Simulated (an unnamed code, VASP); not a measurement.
**One calculation of AlNi, two programs**

```
CELL_PARAMETERS angstrom
1.88053 -1.89459 0.00000
1.88053 1.89459 0.00000
0.00000 0.00000 3.09943
ATOMIC_POSITIONS crystal
Al 0.00000 0.00000 0.00000
Ni 0.50000 0.50000 0.50000
```

Change from the starting cell: strain -0.0300 x Voigt [1, 1, 0, 0, 0, 0], atoms carried along.

Alike in both runs: task single point; functional r2SCAN; k mesh 18 × 18 × 16; occupations gaussian, width 0.15 eV; no spin polarisation.

```csv
,VASP,unnamed code
version,VASP 6.6.1,unnamed code
potentials or method,"VASP PAW PBE potentials, release 64 (Al, Ni)","scalar-relativistic, plane waves, PAW"
plane-wave cutoff (eV),520,500
valence electrons in the cell,13,21
```

```tsv
	VASP	unnamed code	unnamed code less VASP
gap on the k mesh at the Fermi level (eV)	none	none	-
pressure (GPa)	13.1	13.3	+0.24
traceless stress, the component that is largest in VASP (GPa)	-6.57	-6.33	+0.238
```

VASP's potentials were made for PBE, not for r2SCAN. A gap of «none» marks a metal or a gap that the smearing closes. VASP's potentials hold 13 valence electrons a cell and the unnamed code's 21, so a difference there can come from the potentials and not from the codes.

How long it took:

|  | VASP | unnamed code |
| --- | --- | --- |
| wall time | not given | 60 s |
| run on | 1 core | 1 thread |
| processor | AMD EPYC 7R13 (Zen 3) | Intel Xeon at 2.5 GHz (Skylake/Cascade Lake) |
| launch command | `mpirun -np 1 vasp_std > vasp.out` | `dft run input.yaml --threads 1 --pin off --max-ram 2560MiB --backend cpu --events-out ev --progress --plain --runs-dir out` |

Each run was timed once on a shared host, so it is rough. A time includes anything else that the run computed. The unnamed code was a development build.
